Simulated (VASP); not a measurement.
Runs of VASP 6.6.1 on LiRe2. The structure is that of space group P6/mmm (No. 191), or close to it. The cells are those of the table. 

```tsv
task	cell	k mesh	cutoff (eV)	gap on the mesh (eV)	pressure (GPa)	relaxed volume (Å³/atom)
single point	a = 4.551, b = 4.551, c = 2.482 Å, angles 90.0, 90.0, 120.0°, 3 atoms	12 × 12 × 18	520	none	-	-
relaxation of cell and atoms	relaxed from a = 4.567, b = 4.567, c = 2.449 Å, angles 90.0, 90.0, 120.0°, 3 atoms	12 × 12 × 18	600	none	0.0	(a)
single point	a = 4.217, b = 4.217, c = 2.681 Å, angles 90.0, 90.0, 120.0°, 3 atoms	6 × 6 × 6	520	none	-	-
single point	a = 4.567, b = 4.567, c = 2.449 Å, angles 90.0, 90.0, 120.0°, 3 atoms	6 × 6 × 6	520	none	-	-
relaxation of cell and atoms	relaxed from a = 4.217, b = 4.217, c = 2.681 Å, angles 90.0, 90.0, 120.0°, 3 atoms	6 × 6 × 6	600	none	0.0	14.69
```

Alike in all rows: level PBE; potentials or basis VASP PAW PBE potentials, release 64 (Li_sv, Re); no spin polarisation; smearing gaussian 0.1 eV.

Estimate the missing entries.

(a) 14.78.

Caveats: some runs use coarse meshes; the cutoff is under 1.25 times the usual one of these potentials, so pressure, stress and relaxed cells hold a basis-set (Pulay) error; spin-orbit coupling is left out, which moves the levels of the heavy elements.

A k mesh can miss the band edges, and the runs leave out spin-orbit coupling on Re.

A gap of «none» marks levels without a gap at the run's occupations.

Wall time of the runs with 3 atoms in the input: PBE single point (3 runs), 20 s to 2.9 min each; PBE cell relaxation (2 runs), 1.8 to 13 min each. They ran on one MPI rank of various Intel Xeon processors. Launch command: `mpirun -np 1 vasp_std > vasp.out`. The times give a sense of scale, and aren't a controlled comparison. The hosts were shared with other jobs.
